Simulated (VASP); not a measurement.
# B3N (P6/mmm) in VASP: notebook, part 2 of 2

VASP 6.6.1.

## Step 4: Single point, PBE

This run uses another cell than the first one, of 7.21 Å³/atom.

File INCAR:

```
SYSTEM = B3N
PREC = Accurate
ENCUT = 600
EDIFF = 1E-6
ISMEAR = 0
SIGMA = 0.2
LREAL = .FALSE.
LASPH = .TRUE.
NELM = 120
ALGO = Normal
ISIF = 2
LWAVE = .FALSE.
LCHARG = .FALSE.
GGA = PE
NBANDS = 15
GGA_COMPAT = .FALSE.
```

File KPOINTS:

```
Automatic mesh
0
G
  6 6 6
  0 0 0
```

File POSCAR:

```
B3N
1.0
    3.2225152506     -0.0000000024      0.0000000000
   -1.6112576232      2.7907800723      0.0000000000
    0.0000000000      0.0000000000      3.2051095917
B N
3 1
Direct
    0.3333333333      0.6666666667      0.0000000000
    0.6666666667      0.3333333333      0.0000000000
    0.0000000000      0.0000000000      0.0000000000
    0.0000000000      0.0000000000      0.5000000000
```

Potentials or basis: VASP PAW PBE potentials, release 64 (B, N).

Command:

```console
$ cat potpaw_PBE.64/B/POTCAR potpaw_PBE.64/N/POTCAR > POTCAR
$ mpirun -np 1 vasp_std > vasp.out
```

OUTCAR:

```text
SYSTEM = B3N
   PREC = Accurate
   ENCUT = 600
   EDIFF = 1E-6
   ISMEAR = 0
   LREAL = .FALSE.
   LASPH = .TRUE.
   NELM = 120
   ISIF = 2
   GGA = PE

 ion  position               nearest neighbor table
   1  0.333  0.667  0.000-   3 1.86   2 1.86   2 1.86   3 1.86   3 1.86   2 1.86
   2  0.667  0.333  0.000-   3 1.86   1 1.86   1 1.86   3 1.86   3 1.86   1 1.86
   3  0.000  0.000  0.000-   4 1.60   4 1.60   1 1.86   2 1.86   1 1.86   2 1.86   2 1.86   1 1.86

   4  0.000  0.000  0.500-   3 1.60   3 1.60

  LATTYP: Found a hexagonal cell.
 ALAT       =     3.2225152506
 C/A-ratio  =     0.9945987350

  Lattice vectors:

 A1 = (   3.2225152506,  -0.0000000024,   0.0000000000)
 A2 = (  -1.6112576232,   2.7907800723,   0.0000000000)
 A3 = (   0.0000000000,   0.0000000000,   3.2051095917)

Analysis of symmetry for initial positions (statically):
=====================================================================
 Subroutine PRICEL returns:
 Original cell was already a primitive cell.

 Routine SETGRP: Setting up the symmetry group for a
 hexagonal supercell.

 Subroutine GETGRP returns: Found 24 space group operations
 (whereof 24 operations were pure point group operations)
[... 189 lines left out ...]
     12      12.0335      0.00000
     13      15.2406      0.00000
     14      22.3591      0.00000
[... 401 lines left out ...]
      2      -7.1072      2.00000
      3      -2.3349      2.00000
      4       0.4015      2.00000
      5       1.3889      2.00000
      6       4.6244      2.00000
      7       5.1219      2.00000
      8       8.6038      0.00000
      9      10.8066      0.00000
     10      11.2128      0.00000
     11      12.1957      0.00000
     12      16.6174      0.00000
     13      17.1878      0.00000
     14      18.7904      0.00000
     15      22.0124      0.00000

 [... further k-points ...]

------------------------ aborting loop because EDIFF is reached ----------------------------------------

  FORCE on cell =-STRESS in cart. coord.  units (eV):
  Direction    XX          YY          ZZ          XY          YZ          ZX
  --------------------------------------------------------------------------------------
  -------------------------------------------------------------------------------------
  Total       -0.0727474     -0.0727474      0.0275098     -0.0000000      0.0000000     -0.0000000
  in kB       -4.0435681     -4.0435681      1.5290958     -0.0000000      0.0000000     -0.0000000
  external PRESSURE =      -2.1860135 kB  Pullay stress =       0.0000000 kB

 VOLUME and BASIS-vectors are now :
 -----------------------------------------------------------------------------
  energy-cutoff  :      600.00
  volume of cell :       28.82
      direct lattice vectors                 reciprocal lattice vectors
     3.222515251 -0.000000002  0.000000000     0.310316608  0.179161377  0.000000000
    -1.611257623  2.790780072  0.000000000     0.000000000  0.358322754  0.000000000
     0.000000000  0.000000000  3.205109592     0.000000000  0.000000000  0.312001812

 POSITION                                       TOTAL-FORCE (eV/Angst)
 -----------------------------------------------------------------------------------
      0.00000      1.86052      0.00000        -0.000000     -0.000000      0.000000
      1.61126      0.93026      0.00000         0.000000      0.000000     -0.000000
      0.00000      0.00000      0.00000        -0.000000      0.000000      0.000000
      0.00000      0.00000      1.60255        -0.000000      0.000000      0.000000
 -----------------------------------------------------------------------------------
    total drift:                               -0.000000      0.000000     -0.000000

  FREE ENERGIE OF THE ION-ELECTRON SYSTEM (eV)
  ---------------------------------------------------
  free  energy   TOTEN  =       -23.1887095292 eV

  energy  without entropy=      -23.1691715731  energy(sigma->0) =      -23.17894055
```

Run time: 13 s. Hardware: 1 thread of Intel Xeon 8481C, shared host; peak memory 0.15 GiB.

Results:

* Free energy: -23.1887 eV
* Pressure: -0.2 GPa
* Band gap on the k mesh: zero (bands 7 and 8 overlap by 1.90 eV)

Levels at points of the mesh, in eV from the Fermi level:
| k point | band 3 | band 4 | band 5 | band 6 | band 7 | band 8 | band 9 | band 10 | band 11 | band 12 |
| --- | --- | --- | --- | --- | --- | --- | --- | --- | --- | --- |
| (0.00, 0.00, 0.00) | -8.86 | -5.22 | -5.22 | -2.94 | -2.94 | 1.85 | 2.59 | 2.59 | 3.47 | 4.82 |
| (0.50, 0.00, 0.00) | -8.48 | -7.64 | -7.38 | -0.52 | 0.16 | 0.21 | 0.56 | 4.25 | 8.58 | 9.70 |
| (0.00, 0.00, 0.50) | -3.00 | -3.00 | -2.57 | -2.57 | -2.07 | -1.52 | -1.52 | -1.47 | 5.90 | 6.32 |
| (0.50, 0.00, 0.50) | -11.48 | -7.32 | -6.64 | -2.69 | -2.26 | 1.01 | 4.58 | 4.58 | 9.47 | 9.77 |

Caveat: the k points lie up to 0.38 Å⁻¹ apart, too coarse for converged energies and pressures of a metal.

## Step 5: Overview

```tsv
task	cell	k mesh	gap on the mesh (eV)	pressure (GPa)
relaxation of cell and atoms	relaxed from a = 3.850, b = 3.850, c = 3.056 Å, angles 90.0, 90.0, 120.0°, 4 atoms, atomic positions A	6 × 6 × 6	none	1.1
single point	a = 3.158, b = 3.158, c = 4.741 Å, angles 90.0, 90.0, 120.0°, 4 atoms, atomic positions B	8 × 8 × 4	none	0.1
single point	a = 3.223, b = 3.223, c = 3.205 Å, angles 90.0, 90.0, 120.0°, 4 atoms, atomic positions A	6 × 6 × 6	none	-0.2
```

Alike in all rows: level PBE; potentials or basis VASP PAW PBE potentials, release 64 (B, N); no spin polarisation; cutoff (eV) 600; smearing gaussian 0.2 eV.

Caveats: some runs use coarse meshes; the volume moved by over 15 % at a fixed basis, so the end points are rough (at least some runs).

Absolute energies hang on the potentials; compare differences alone.
